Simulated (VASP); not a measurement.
# AlSi16C16 (a cell with a defect) in VASP: notebook

AlSi16C16 (a cell with a defect) is run at these levels: PBE; tasks: single point.

Everything below comes from runs of VASP 6.6.1. Logs are shortened: lines on timing, memory, paths and dates and some standing lists are left out, and cuts for length are marked.

## Step 1: The cell of the first run

The cell holds a defect, 33 atoms: a = 6.188 Å, b = 6.188 Å, c = 10.129 Å, α = 90.00°, β = 90.00°, γ = 120.00°.

## Step 2: Single point, PBE, collinear spin

INCAR

```
SYSTEM = AlSi16C16
  PREC = Accurate
  ENCUT = 520
  EDIFF = 1E-6
  ISMEAR = -1
  SIGMA = 0.01
  LREAL = Auto
  LASPH = .True.
  NELM = 200
  ALGO = Normal
  ISIF = 2
  LWAVE = .False.
  LCHARG = .False.
  ISPIN = 2
  MAGMOM = 0 0.01 0.02 0.01 0 0.01 0.02 0 0 0.01 0.02 0 0 0.01 0.02 0 0.01 0 0.02 0.01 0.05 0 0 0 0 0.01 0 0 0 0 0 0 0
  LORBIT = 11
  NUPDOWN = 1.0
  GGA = PE
  NBANDS = 92
  GGA_COMPAT = .False.
```

KPOINTS

```
Automatic mesh
0
Gamma
  1 1 1
  0 0 0
```

POSCAR

```
AlSi16C16
1.0
    6.1879230300      0.0000000600      0.0000000000
   -3.0939615600      5.3588985100      0.0000000000
    0.0000000000      0.0000000000     10.1287833600
Si C Al
16 16 1
Direct
    0.3325407020      0.1668847395      0.9525481043
    0.1684199353      0.3390973557      0.4357160702
    0.0223496280      0.0117638872      0.6792919030
    0.0060857674      0.0036235550      0.1908288984
    0.3270884778      0.6641877778      0.9513789736
    0.1684311061      0.8304877697      0.4357155286
   -0.0053811698      0.4978877813      0.6833016989
   -0.0007681683      0.5002018450      0.1984062644
    0.8362554726      0.1715568620      0.9534440716
    0.6694009147      0.3352848160      0.4398890234
    0.4993599105      0.0260236505      0.6763538408
    0.4971918945      0.0046533575      0.1905104087
    0.8362611914      0.6658427762      0.9534506164
    0.6642101064      0.8327051116      0.4350158795
    0.4994317398      0.4745345597      0.6763188426
    0.4971801406      0.4937407416      0.1905020240
    0.3290650357      0.1651645249      0.7520178183
    0.1654375041      0.3348384438      0.2508328297
    0.0034351015      0.0022957241      0.4971327308
    0.0019597247      0.0015545173      0.0034808070
    0.3381209633      0.6697641779      0.7496902752
    0.1654479064      0.8317658353      0.2508316126
    0.0018398558      0.5014959867      0.4980388993
   -0.0010383734      0.5000556399      0.0075684866
    0.8353178363      0.1657147893      0.7497783702
    0.6689813141      0.3351040359      0.2526067877
    0.4996913588      0.0005461871      0.4954316506
    0.4992194483      0.0015347851      0.0023883101
    0.8353176478      0.6707168690      0.7497893627
    0.6664430851      0.8338242586      0.2476946332
    0.4996914996      0.5003321269      0.4954191726
    0.4992033457      0.4989215131      0.0023675680
   -0.3345714013     -0.1667353104      0.8132662775
```

Potentials or basis: VASP PAW PBE potentials, release 64 (Si, C, Al).

On the command line:

```sh
cat potpaw_PBE.64/Si/POTCAR potpaw_PBE.64/C/POTCAR potpaw_PBE.64/Al/POTCAR > POTCAR
mpirun -np 1 vasp_gam > vasp.out
```

OUTCAR:

```text
SYSTEM = AlSi16C16
   PREC = Accurate
   ENCUT = 520
   EDIFF = 1E-6
   ISMEAR = -1
   LREAL = Auto
   LASPH = .True.
   NELM = 200
   ISIF = 2
   ISPIN = 2
   LORBIT = 11
   NUPDOWN = 1.0
   GGA = PE

 ion  position               nearest neighbor table
   1  0.333  0.167  0.953-  20 1.85  32 1.85  28 1.85  17 2.03  16 2.98  12 2.98   4 2.98   9 3.09
                            13 3.09   5 3.09   5 3.09  13 3.10   9 3.10
   2  0.168  0.339  0.436-  23 1.87  18 1.87  31 1.88  19 1.91   8 2.99  15 3.02   3 3.03   6 3.04
                            16 3.05  14 3.06   4 3.06  10 3.08   7 3.08  10 3.11  14 3.13   6 3.15
   3  0.022  0.012  0.679-  17 1.80  19 1.85  25 1.96  29 1.96  33 2.35  11 2.91  15 2.91   2 3.03
                             6 3.03   7 3.10   7 3.10  14 3.13
   4  0.006  0.004  0.191-  18 1.88  22 1.88  20 1.90  30 1.91   1 2.98   9 3.01  13 3.01  12 3.04
                            16 3.04   2 3.06   6 3.06  14 3.08   8 3.10   8 3.10
   5  0.327  0.664  0.951-  24 1.85  28 1.88  32 1.88  21 2.04  33 2.29  12 3.03  16 3.03  13 3.04
                             9 3.04   8 3.06   1 3.09   1 3.09   9 3.15  13 3.15
   6  0.168  0.830  0.436-  23 1.87  22 1.87  27 1.88  19 1.91   8 2.99  11 3.02   3 3.03   2 3.04
                            12 3.05  14 3.06   4 3.06  10 3.08   7 3.08  10 3.11  14 3.13   2 3.15
   7  0.995  0.498  0.683-  23 1.88  29 1.90  25 1.90  21 1.96  15 3.00  11 3.00  10 3.02   2 3.08
                             6 3.08   3 3.10   3 3.10
   8  0.999  0.500  0.198-  26 1.85  22 1.85  18 1.85  24 1.93   6 2.99   2 2.99  10 3.02  13 3.04
                             9 3.04   5 3.06  12 3.09  16 3.09   4 3.10   4 3.10  16 3.10  12 3.10
   9  0.836  0.172  0.953-  24 1.84  20 1.87  28 1.87  25 2.06  33 2.30   4 3.01  12 3.01   8 3.04
                             5 3.04  13 3.06   1 3.09   1 3.10  13 3.13   5 3.15
  10  0.669  0.335  0.440-  23 1.88  27 1.88  31 1.88  26 1.90  15 2.91  11 2.91   8 3.02   7 3.02
                             2 3.08   6 3.08  12 3.09  16 3.09  14 3.09  14 3.09   6 3.11   2 3.11
  11  0.499  0.026  0.676-  17 1.83  27 1.84  25 1.96  21 2.05  33 2.37  15 2.78   3 2.91  10 2.91
                             7 3.00   6 3.02  14 3.11
  12  0.497  0.005  0.191-  26 1.88  22 1.88  28 1.91  30 1.91   1 2.98   9 3.01  16 3.03   5 3.03
[... 11 lines left out ...]
  19  0.003  0.002  0.497-   3 1.85   2 1.91   6 1.91  14 1.92
  20  0.002  0.002  0.003-   1 1.85   9 1.87  13 1.87   4 1.90  33 2.64
  21  0.338  0.670  0.750-  33 1.87   7 1.96   5 2.04  11 2.05  15 2.05
  22  0.165  0.832  0.251-   8 1.85   6 1.87   4 1.88  12 1.88
  23  0.002  0.501  0.498-   2 1.87   6 1.87  10 1.88   7 1.88
  24  0.999  0.500  0.008-  13 1.84   9 1.84   5 1.85   8 1.93
  25  0.835  0.166  0.750-  33 1.89   7 1.90  11 1.96   3 1.96   9 2.06
  26  0.669  0.335  0.253-   8 1.85  16 1.88  12 1.88  10 1.90
  27  0.500  0.001  0.495-  11 1.84   6 1.88  10 1.88  14 1.88
  28  0.499  0.002  0.002-   1 1.85   9 1.87   5 1.88  12 1.91  33 2.62
  29  0.835  0.671  0.750-  33 1.89   7 1.90  15 1.96   3 1.96  13 2.06
  30  0.666  0.834  0.248-  14 1.90   4 1.91  12 1.91  16 1.91
  31  0.500  0.500  0.495-  15 1.84   2 1.88  10 1.88  14 1.88
  32  0.499  0.499  0.002-   1 1.85  13 1.87   5 1.88  16 1.91  33 2.62
  33  0.665  0.833  0.813-  21 1.87  29 1.89  25 1.89   5 2.29  13 2.30   9 2.30   3 2.35  15 2.37
                            11 2.37  32 2.62  28 2.62  20 2.64

  LATTYP: Found a hexagonal cell.
 ALAT       =     6.1879230300
 C/A-ratio  =     1.6368631786

  Lattice vectors:

 A1 = (   6.1879230300,   0.0000000600,   0.0000000000)
 A2 = (  -3.0939615600,   5.3588985100,   0.0000000000)
 A3 = (   0.0000000000,   0.0000000000,  10.1287833600)

Analysis of symmetry for initial positions (statically):
=====================================================================
 Subroutine PRICEL returns:
 Original cell was already a primitive cell.

 Routine SETGRP: Setting up the symmetry group for a
 hexagonal supercell.

 Subroutine GETGRP returns: Found  1 space group operations
 (whereof  1 operations were pure point group operations)
 out of a pool of 24 trial point group operations.

The static configuration has the point symmetry C_1 .

Analysis of symmetry for dynamics (positions and initial velocities):
=====================================================================
 Subroutine PRICEL returns:
 Original cell was already a primitive cell.

 Routine SETGRP: Setting up the symmetry group for a
 hexagonal supercell.

 Subroutine GETGRP returns: Found  1 space group operations
 (whereof  1 operations were pure point group operations)
 out of a pool of 24 trial point group operations.

The dynamic configuration has the point symmetry C_1 .

Analysis of structural, dynamic, and magnetic symmetry:
=====================================================================
 Subroutine PRICEL returns:
 Original cell was already a primitive cell.

 Routine SETGRP: Setting up the symmetry group for a
 hexagonal supercell.

 Subroutine GETGRP returns: Found  1 space group operations
 (whereof  1 operations were pure point group operations)
 out of a pool of 24 trial point group operations.

The overall configuration has the point symmetry C_1 .

[... 139 lines left out ...]
   NSW    =      0    number of steps for IOM
   IBRION =     -1    ionic relax: 0-MD 1-quasi-New 2-CG
   NFREE  =      0    steps in history (QN), initial steepest desc. (CG)
   ISIF   =      2    stress and relaxation
   ISYM   =      2    0-nonsym 1-usesym 2-fastsym
   POTIM  = 0.5000    time-step for ionic-motion
   TEBEG  =    0.0;   TEEND  =   0.0 temperature during run
   PSTRESS=    0.0 pullay stress
   NELECT =     131.0000    total number of electrons
   NUPDOWN=       1.0000    fix difference up-down
   EMIN   =  10.00;   EMAX   =-10.00  energy-range for DOS
   EFERMI =   0.00;   METHOD = LEGACY
   ISMEAR =    -1;   SIGMA  =   0.01  broadening in eV -4-tet -1-fermi 0-gaus
   EFERMI_NEDOS =   21; number of points for ismear=-14 and -15
   IALGO  =     38    algorithm
   IMIX   =      4    mixing-type and parameters
     AMIX     =   0.40;   BMIX     =  1.00
     AMIX_MAG =   1.60;   BMIX_MAG =  1.00
  volume/ion in A,a.u.               =      10.18        68.68
  Fermi-wavevector in a.u.,A,eV,Ry     =   1.196114  2.260328 19.465712  1.430689
  Thomas-Fermi vector in A             =   2.332063
   LORBIT       =     11    0 simple, 1 ext, 2 COOP (PROOUT), +10 PAW based schemes
   GGA     = PE    functional components
   LHFCALC =     F    Hartree Fock is set to
   AEXX    =    0.0000 exact exchange contribution
   IVDW    =     0    specifies the selected vdW correction
   LEPSILON=     F    determine dielectric tensor
   LRPA    =     F    only Hartree local field effects (RPA)
 spin polarized calculation
  energy-cutoff  :      520.00
  volume of cell :      335.88
 maximum number of plane-waves:      4519
 NGX is ok and might be reduce to    48

 number of electron     130.9999998 magnetization       0.9999989

 Free energy of the ion-electron system (eV)
  ---------------------------------------------------
  ext. energy  EPLUGINS =         0.00000000
  ---------------------------------------------------
  free energy    TOTEN  =      -218.36791778 eV

  energy without entropy =     -218.36791778  energy(sigma->0) =     -218.36791778

 E-fermi :  10.0299     XC(G=0): -11.3956

 val. band max:        9.7313895464   @ k =   0.0000   0.0000   0.0000
 cond. band min:      10.3379712766   @ k =   0.0000   0.0000   0.0000
 fundamental gap:      0.6065817302
 Fermi energy:        10.0298557071

 spin component 1

 k-point     1 :       0.0000    0.0000    0.0000
  band No.  band energies     occupation
      1      -7.1538      1.00000
      2      -5.8879      1.00000
      3      -5.8401      1.00000
      4      -3.8364      1.00000
      5      -3.7183      1.00000
      6      -3.5607      1.00000
[... 69 lines left out ...]
     76      12.7928      0.00000
     77      13.1203      0.00000
 Fermi energy:        10.0298557071

 spin component 2

 k-point     1 :       0.0000    0.0000    0.0000
  band No.  band energies     occupation
      1      -7.0950      1.00000
      2      -5.8493      1.00000
      3      -5.8014      1.00000
      4      -3.8092      1.00000
      5      -3.6778      1.00000
      6      -3.5227      1.00000
[... 69 lines left out ...]
     76      12.8640      0.00000
     77      13.1960      0.00000
 [bands above 77 left out]

------------------------ aborting loop because EDIFF is reached ----------------------------------------

  FORCE on cell =-STRESS in cart. coord.  units (eV):
  Direction    XX          YY          ZZ          XY          YZ          ZX
  --------------------------------------------------------------------------------------
  -------------------------------------------------------------------------------------
  Total       34.5259427     34.9027434      4.6633966     -0.3423532     -0.0329976     -0.0694268
  in kB      164.6942392    166.4916386     22.2451438     -1.6330794     -0.1574038     -0.3311770
  external PRESSURE =     117.8103405 kB  Pullay stress =       0.0000000 kB

 VOLUME and BASIS-vectors are now :
 -----------------------------------------------------------------------------
  energy-cutoff  :      520.00
  volume of cell :      335.88
      direct lattice vectors                 reciprocal lattice vectors
     6.187923030  0.000000060  0.000000000     0.161605112  0.093302757  0.000000000
    -3.093961560  5.358898510  0.000000000    -0.000000002  0.186605511  0.000000000
     0.000000000  0.000000000 10.128783360     0.000000000  0.000000000  0.098728541

 POSITION                                       TOTAL-FORCE (eV/Angst)
 -----------------------------------------------------------------------------------
      1.54140      0.89432      9.64815        -0.000363      0.000790     -0.008372
     -0.00698      1.81719      4.41327         0.001987      0.003187      0.003740
      0.10190      0.06304      6.88040        -0.010375     -0.005410      0.015574
      0.02645      0.01942      1.93286        -0.003986     -0.001339     -0.000038
     -0.03097      3.55931      9.63631         0.002562      0.000535      0.006070
     -1.52726      4.45050      4.41327         0.003031      0.000648      0.004205
[... 25 lines left out ...]
      1.54539      2.67367      0.02398        -0.002108     -0.001810     -0.016917
      1.53953      4.46538      8.23740         0.000575      0.001892     -0.006971
 -----------------------------------------------------------------------------------
    total drift:                               -0.001396     -0.020322      0.039982

  FREE ENERGIE OF THE ION-ELECTRON SYSTEM (eV)
  ---------------------------------------------------
  free  energy   TOTEN  =      -218.3679177818 eV

  energy  without entropy=     -218.3679177818  energy(sigma->0) =     -218.36791778

 total charge

# of ion       s       p       d       tot
------------------------------------------
    1        0.670   0.973   0.000   1.644
    2        0.665   0.991   0.000   1.656
    3        0.683   1.007   0.000   1.690
    4        0.670   0.973   0.000   1.643
    5        0.665   0.988   0.000   1.653
    6        0.665   0.991   0.000   1.656
[... 25 lines left out ...]
   32        0.793   1.781   0.000   2.575
   33        0.455   0.554   0.000   1.009
--------------------------------------------------
tot         23.904  44.787   0.000  68.691

 magnetization (x)

# of ion       s       p       d       tot
------------------------------------------
    1       -0.001  -0.001   0.000  -0.002
    2        0.000   0.009   0.000   0.009
    3        0.010   0.019   0.000   0.029
    4        0.016   0.002   0.000   0.018
    5       -0.000   0.002   0.000   0.002
    6        0.000   0.009   0.000   0.009
[... 25 lines left out ...]
   32        0.001  -0.000   0.000   0.000
   33        0.001   0.005   0.000   0.005
--------------------------------------------------
tot          0.116   0.120   0.000   0.236
```

Run time: 5.9 min. Hardware: 1 thread of Intel Xeon 8259CL, shared host; peak memory 0.51 GiB.

Results:

```yaml
Free_energy: -218.3679 eV
Pressure: 11.8 GPa
Largest_force: 0.019 eV/Å
Net_moment: 1.00 μB per cell
Site_moments: Si -0.00, +0.01, +0.03, +0.02, +0.00 (each value once); C +0.01, +0.00, +0.02, +0.05, -0.01, -0.00 (each value once); Al +0.01 μB
Valence_electrons_inside_the_program's_atomic_spheres: Si 1.64, 1.66, 1.69, 1.65, 1.60, 1.63 (each value once); C 2.61, 2.60, 2.57, 2.58, 2.51, 2.63, 2.55, 2.56 (each value once); Al 1.01
```

Forces in eV/Å, atoms in the order of the input:
```
Si   0.000  0.001 -0.008
Si   0.002  0.003  0.004
Si  -0.010 -0.005  0.016
Si  -0.004 -0.001  0.000
Si   0.003  0.001  0.006
Si   0.003  0.001  0.004
Si  -0.003 -0.001  0.009
Si   0.003  0.001  0.008
Si   0.000 -0.006  0.000
Si  -0.003 -0.001  0.005
Si   0.010 -0.001  0.008
Si   0.005 -0.003  0.000
Si  -0.005  0.005  0.000
Si  -0.003 -0.001  0.011
Si   0.001  0.009  0.009
Si  -0.001  0.006 -0.001
C    0.004 -0.001 -0.008
C    0.003 -0.002 -0.008
C   -0.002 -0.004 -0.002
C    0.005 -0.002 -0.014
C   -0.012 -0.008 -0.001
C    0.003  0.008 -0.005
C   -0.006 -0.004 -0.007
C   -0.003  0.000  0.007
C   -0.003  0.018 -0.005
C   -0.001 -0.001 -0.010
C   -0.002  0.000  0.010
C    0.001  0.000 -0.010
C    0.015 -0.012 -0.004
C    0.006  0.001  0.003
C   -0.004  0.002  0.008
C   -0.002 -0.002 -0.017
Al   0.001  0.002 -0.007
```

Stress tensor (GPa, compression positive):
```
16.47 -0.16 -0.03
-0.16 16.65 -0.02
-0.03 -0.02  2.22
```

Caveat: the k points lie up to 1.17 Å⁻¹ apart, too coarse for converged energies, forces and pressures; the total moment is fixed, so each spin has its own Fermi level and the state may be an excited one.

[end of part 1 of 2]
